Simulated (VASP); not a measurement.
# Li2CaBF4 (I-42m) in VASP: single point with PBE

Aim: the single point of Li2CaBF4 with PBE.

All numbers are computed with VASP 6.6.1; they aren't measurements. Logs are shortened: lines on timing, memory, paths and dates and some standing lists are left out, and cuts for length are marked.

### Step 1. The cell of the first run

The structure is tetragonal, space group I-42m (No. 121). The conventional cell has a = 5.169 Å, b = 5.169 Å, c = 6.643 Å, α = 90.00°, β = 90.00°, γ = 90.00°. Within 2.2 Å of B (site symmetry -42m) lie 4 F at 1.67 Å. Within 3.4 Å of Ca (site symmetry -42m) lie 8 F at 2.46 to 2.75 Å and 8 Li at 3.07 Å and 2 B at 3.32 Å. F (site symmetry m) has 1 B at 1.67 Å and 2 Li at 2.01 Å within 2.2 Å. Li (site symmetry -4) has 4 F at 2.01 Å within 2.7 Å.

### Step 2. Single point, PBE

Contents of INCAR:

```
SYSTEM = Li2CaBF4
PREC = Accurate
ENCUT = 750
EDIFF = 1E-6
ISMEAR = 1
SIGMA = 0.1952
LREAL = .FALSE.
LASPH = .TRUE.
NELM = 120
ALGO = Normal
ISIF = 2
LWAVE = .FALSE.
LCHARG = .TRUE.
GGA = PE
LELF = .TRUE.
LVHAR = .TRUE.
NBANDS = 34
GGA_COMPAT = .FALSE.
```

Contents of KPOINTS:

```
regular mesh
0
G
  7 7 7
  0 0 0
```

Contents of POSCAR:

```
Li2CaBF4
1.0
   -2.5846000000      2.5846000000      3.3215200000
    2.5846000000     -2.5846000000      3.3215200000
    2.5846000000      2.5846000000     -3.3215200000
B Ca F Li
1 1 4 2
Direct
    0.0000000000      0.0000000000      0.0000000000
    0.5000000000      0.5000000000      0.0000000000
    0.3310000000      0.3310000000      0.3780000000
    0.6690000000      0.0470000000      0.0000000000
    0.9530000000      0.9530000000      0.6220000000
    0.0470000000      0.6690000000      0.0000000000
    0.7500000000      0.2500000000      0.5000000000
    0.2500000000      0.7500000000      0.5000000000
```

Potentials or basis: VASP PAW PBE potentials, release 64 (B, Ca_sv, F, Li_sv).

Run with:

```sh
$ cat potpaw_PBE.64/B/POTCAR potpaw_PBE.64/Ca_sv/POTCAR potpaw_PBE.64/F/POTCAR potpaw_PBE.64/Li_sv/POTCAR > POTCAR
$ mpirun -np 1 vasp_std > vasp.out
```

OUTCAR:

```text
SYSTEM = Li2CaBF4
   PREC = Accurate
   ENCUT = 750
   EDIFF = 1E-6
   ISMEAR = 1
   LREAL = .FALSE.
   LASPH = .TRUE.
   NELM = 120
   ISIF = 2
   GGA = PE

 ion  position               nearest neighbor table
   1  0.000  0.000  0.000-   5 1.67   4 1.67   3 1.67   6 1.67
   2  0.500  0.500  0.000-   5 2.46   3 2.46   6 2.46   4 2.46
   3  0.331  0.331  0.378-   1 1.67   7 2.01   8 2.01   2 2.46
   4  0.669  0.047  0.000-   1 1.67   7 2.01   8 2.01   2 2.46
   5  0.953  0.953  0.622-   1 1.67   7 2.01   8 2.01   2 2.46
   6  0.047  0.669  0.000-   1 1.67   8 2.01   7 2.01   2 2.46
   7  0.750  0.250  0.500-   3 2.01   5 2.01   6 2.01   4 2.01
   8  0.250  0.750  0.500-   3 2.01   4 2.01   5 2.01   6 2.01

  LATTYP: Found a body centered tetragonal cell.
 ALAT       =     5.1692000000
 C/A-ratio  =     1.2851195543

  Lattice vectors:

 A1 = (  -2.5846000000,   2.5846000000,   3.3215200000)
 A2 = (   2.5846000000,  -2.5846000000,   3.3215200000)
 A3 = (   2.5846000000,   2.5846000000,  -3.3215200000)

Analysis of symmetry for initial positions (statically):
=====================================================================
 Subroutine PRICEL returns:
 Original cell was already a primitive cell.

 Routine SETGRP: Setting up the symmetry group for a
 body centered tetragonal supercell.

 Subroutine GETGRP returns: Found  8 space group operations
 (whereof  8 operations were pure point group operations)
 out of a pool of 16 trial point group operations.

The static configuration has the point symmetry D_2d.

Analysis of symmetry for dynamics (positions and initial velocities):
=====================================================================
 Subroutine PRICEL returns:
 Original cell was already a primitive cell.

 Routine SETGRP: Setting up the symmetry group for a
 body centered tetragonal supercell.

 Subroutine GETGRP returns: Found  8 space group operations
 (whereof  8 operations were pure point group operations)
 out of a pool of 16 trial point group operations.

The dynamic configuration has the point symmetry D_2d.

 Subroutine INISYM returns: Found  8 space group operations
 (whereof  8 operations are pure point group operations),
 and found     1 'primitive' translations

----------------------------------------------------------------------------------------

                                     Primitive cell

  volume of cell :      88.7531

  direct lattice vectors                    reciprocal lattice vectors
    -2.584600000  2.584600000  3.321520000     0.000000000  0.193453532  0.150533491
     2.584600000 -2.584600000  3.321520000     0.193453532  0.000000000  0.150533491
     2.584600000  2.584600000 -3.321520000     0.193453532  0.193453532  0.000000000

  length of vectors
     4.938907716  4.938907716  4.938907716     0.245121605  0.245121605  0.273584609

  position of ions in fractional coordinates (direct lattice)
     0.000000000  0.000000000  0.000000000
     0.500000000  0.500000000  0.000000000
     0.331000000  0.331000000  0.378000000
     0.669000000  0.047000000  0.000000000
     0.953000000  0.953000000  0.622000000
     0.047000000  0.669000000  0.000000000
     0.750000000  0.250000000  0.500000000
     0.250000000  0.750000000  0.500000000

  ion indices of the primitive-cell ions
   primitive index   ion index
                 1           1
                 2           2
                 3           3
                 4           4
                 5           5
                 6           6
                 7           7
                 8           8

----------------------------------------------------------------------------------------

 KPOINTS: regular mesh

Automatic generation of k-mesh.
 Grid dimensions read from file:
 generate k-points for:    7    7    7

 Generating k-lattice:

  Cartesian coordinates                     Fractional coordinates (reciprocal lattice)
     0.000000000  0.027636219  0.021504784     0.142857143  0.000000000  0.000000000
     0.027636219  0.000000000  0.021504784     0.000000000  0.142857143  0.000000000
     0.027636219  0.027636219  0.000000000     0.000000000  0.000000000  0.142857143

  Length of vectors
     0.035017372  0.035017372  0.039083516

  Shift w.r.t. Gamma in fractional coordinates (k-lattice)
     0.000000000  0.000000000  0.000000000

 Subroutine IBZKPT returns following result:
 ===========================================

 Found     40 irreducible k-points:

 Following reciprocal coordinates:
            Coordinates               Weight
  0.000000  0.000000  0.000000      1.000000
  0.142857 -0.000000  0.000000      8.000000
  0.285714  0.000000  0.000000      8.000000
  0.428571 -0.000000  0.000000      8.000000
  0.142857  0.142857  0.000000      8.000000
  0.285714  0.142857  0.000000     16.000000
[... 16 lines left out ...]
 -0.142857  0.285714  0.142857      8.000000
 -0.428571  0.428571  0.142857      8.000000
 [... further k-points ...]
   k-points           NKPTS =     40   k-points in BZ     NKDIM =     40   number of bands    NBANDS=     34
   number of dos      NEDOS =    301   number of ions     NIONS =      8
   total plane-waves  NPLWV = 110592
   dimension x,y,z NGX =    48 NGY =   48 NGZ =   48
   dimension x,y,z NGXF=    96 NGYF=   96 NGZF=   96
   ions per type =               1   1   4   2
   NGX,Y,Z   is equivalent  to a cutoff of  16.16, 16.16, 16.16 a.u.
   NGXF,Y,Z  is equivalent  to a cutoff of  32.31, 32.31, 32.31 a.u.
 SYSTEM =  Li2CaBF4
   PREC   = accura    normal or accurate (medium, high low for compatibility)
   ISTART =      0    job   : 0-new  1-cont  2-samecut
   ICHARG =      2    charge: 1-file 2-atom 10-const
   ISPIN  =      1    spin polarized calculation?
   LNONCOLLINEAR =      F non collinear calculations
   LSORBIT =      F    spin-orbit coupling
   LASPH  =      T    aspherical Exc in radial PAW
   ENCUT  =  750.0 eV  55.12 Ry    7.42 a.u.  11.03 11.03 11.03*2*pi/ulx,y,z
   NELM   =    120;   NELMIN=  2; NELMDL= -5     # of ELM steps
   EDIFF  = 0.1E-05   stopping-criterion for ELM
   LREAL  =      F    real-space projection
   EDIFFG = 0.1E-04   stopping-criterion for IOM
   NSW    =      0    number of steps for IOM
   IBRION =     -1    ionic relax: 0-MD 1-quasi-New 2-CG
   NFREE  =      0    steps in history (QN), initial steepest desc. (CG)
   ISIF   =      2    stress and relaxation
   ISYM   =      2    0-nonsym 1-usesym 2-fastsym
   POTIM  = 0.5000    time-step for ionic-motion
   TEBEG  =    0.0;   TEEND  =   0.0 temperature during run
   PSTRESS=    0.0 pullay stress
   NELECT =      47.0000    total number of electrons
   NUPDOWN=      -1.0000    fix difference up-down
   EMIN   =  10.00;   EMAX   =-10.00  energy-range for DOS
   EFERMI =   0.00;   METHOD = LEGACY
   ISMEAR =     1;   SIGMA  =   0.20  broadening in eV -4-tet -1-fermi 0-gaus
   EFERMI_NEDOS =   21; number of points for ismear=-14 and -15
   IALGO  =     38    algorithm
   IMIX   =      4    mixing-type and parameters
     AMIX     =   0.40;   BMIX     =  1.00
     AMIX_MAG =   1.60;   BMIX_MAG =  1.00
  volume/ion in A,a.u.               =      11.09        74.87
  Fermi-wavevector in a.u.,A,eV,Ry     =   1.324483  2.502909 23.868078  1.754254
  Thomas-Fermi vector in A             =   2.454014
   LORBIT       =      0    0 simple, 1 ext, 2 COOP (PROOUT), +10 PAW based schemes
   GGA     = PE    functional components
   LHFCALC =     F    Hartree Fock is set to
   AEXX    =    0.0000 exact exchange contribution
   IVDW    =     0    specifies the selected vdW correction
   LEPSILON=     F    determine dielectric tensor
   LRPA    =     F    only Hartree local field effects (RPA)
 non-spin polarized calculation
 Methfessel and Paxton  Order N= 1 SIGMA  =   0.20
  energy-cutoff  :      750.00
  volume of cell :       88.75
 maximum number of plane-waves:      4167
 NGX is ok and might be reduce to    48

 number of electron      47.0000000 magnetization

 Free energy of the ion-electron system (eV)
  ---------------------------------------------------
  ext. energy  EPLUGINS =         0.00000000
  ---------------------------------------------------
  free energy    TOTEN  =       -30.97561414 eV

  energy without entropy =      -30.97554183  energy(sigma->0) =      -30.97559004

 E-fermi :   6.7131     XC(G=0):  -9.8535

 val. band max:        6.6868469430   @ k =  -0.1429  -0.4286   0.1429
 cond. band min:       6.7299723834   @ k =   0.2857   0.1429   0.1429
 fundamental gap:      0.0431254404
 Fermi energy:         6.7131254838

 k-point     1 :       0.0000    0.0000    0.0000
  band No.  band energies     occupation
      1     -42.0940      2.00000
      2     -42.0868      2.00000
      3     -36.5870      2.00000
      4     -22.2717      2.00000
      5     -21.7397      2.00000
      6     -21.7397      2.00000
[... 26 lines left out ...]
     33      11.9959      0.00000
     34      12.6092      0.00000

 k-point     2 :       0.1429   -0.0000    0.0000
  band No.  band energies     occupation
      1     -42.0936      2.00000
      2     -42.0872      2.00000
      3     -36.5867      2.00000
      4     -22.2642      2.00000
      5     -21.7485      2.00000
      6     -21.7385      2.00000
[... 26 lines left out ...]
     33      11.4657      0.00000
     34      12.3239      0.00000

 k-point     3 :       0.2857    0.0000    0.0000
  band No.  band energies     occupation
      1     -42.0926      2.00000
      2     -42.0881      2.00000
      3     -36.5862      2.00000
      4     -22.2461      2.00000
      5     -21.7675      2.00000
      6     -21.7354      2.00000
[... 26 lines left out ...]
     33      10.7655      0.00000
     34      11.7030      0.00000
[... 704 lines left out ...]
 k-point    23 :      -0.1429    0.2857    0.1429
  band No.  band energies     occupation
      1     -42.0920      2.00000
      2     -42.0886      2.00000
      3     -36.5860      2.00000
      4     -22.2338      2.00000
      5     -21.7810      2.00000
      6     -21.7213      2.00000
[... 26 lines left out ...]
     33      10.4252     -0.00000
     34      11.5360      0.00000

 k-point    24 :      -0.4286    0.4286    0.1429
  band No.  band energies     occupation
      1     -42.0913      2.00000
      2     -42.0893      2.00000
      3     -36.5856      2.00000
      4     -22.1810      2.00000
      5     -21.7974      2.00000
      6     -21.7797      2.00000
[... 26 lines left out ...]
     33      10.1484     -0.00000
     34      10.4601     -0.00000

 [... further k-points ...]

------------------------ aborting loop because EDIFF is reached ----------------------------------------

  FORCE on cell =-STRESS in cart. coord.  units (eV):
  Direction    XX          YY          ZZ          XY          YZ          ZX
  --------------------------------------------------------------------------------------
  -------------------------------------------------------------------------------------
  Total        8.3476108      8.3476108      8.2249732      0.0000000      0.0000000      0.0000000
  in kB      150.6916646    150.6916646    148.4778030      0.0000000      0.0000000      0.0000000
  external PRESSURE =     149.9537107 kB  Pullay stress =       0.0000000 kB

 VOLUME and BASIS-vectors are now :
 -----------------------------------------------------------------------------
  energy-cutoff  :      750.00
  volume of cell :       88.75
      direct lattice vectors                 reciprocal lattice vectors
    -2.584600000  2.584600000  3.321520000     0.000000000  0.193453532  0.150533491
     2.584600000 -2.584600000  3.321520000     0.193453532  0.000000000  0.150533491
     2.584600000  2.584600000 -3.321520000     0.193453532  0.193453532  0.000000000

 POSITION                                       TOTAL-FORCE (eV/Angst)
 -----------------------------------------------------------------------------------
      0.00000      0.00000      0.00000         0.000000      0.000000      0.000000
      0.00000      0.00000      3.32152         0.000000      0.000000      0.000000
      0.97698      0.97698      0.94331         0.339893      0.339893      1.053047
     -1.60762      1.60762      2.37821         0.339893     -0.339893     -1.053047
      1.60762      1.60762      4.26483        -0.339893     -0.339893      1.053047
      1.60762     -1.60762      2.37821        -0.339893      0.339893     -1.053047
      0.00000      2.58460      1.66076         0.000000      0.000000      0.000000
      2.58460      0.00000      1.66076        -0.000000      0.000000      0.000000
 -----------------------------------------------------------------------------------
    total drift:                               -0.000001     -0.000001     -0.000000

  FREE ENERGIE OF THE ION-ELECTRON SYSTEM (eV)
  ---------------------------------------------------
  free  energy   TOTEN  =       -30.9756141437 eV

  energy  without entropy=      -30.9755418350  energy(sigma->0) =      -30.97559004
```

Wall time 2.9 min (1 thread of Intel Xeon (Emerald Rapids), shared host); peak memory 0.45 GiB.

What came out:

```
Free energy            : -30.9756 eV
Pressure               : 15.0 GPa
Largest force          : 1.158 eV/Å
Band gap on the k mesh : zero (an odd number of electrons rules out a gap without spin polarisation)
```

Forces in eV/Å, atoms in the order of the input:
```
B    0.000  0.000  0.000
Ca   0.000  0.000  0.000
F    0.340  0.340  1.053
F    0.340 -0.340 -1.053
F   -0.340 -0.340  1.053
F   -0.340  0.340 -1.053
Li   0.000  0.000  0.000
Li   0.000  0.000  0.000
```

Caveat: the cell stands under pressure; an odd number of electrons without spin polarisation forces a metal; a magnetic or distorted state may lie lower.

The gap in the log of VASP goes by the Fermi energy; the results here count the filled bands.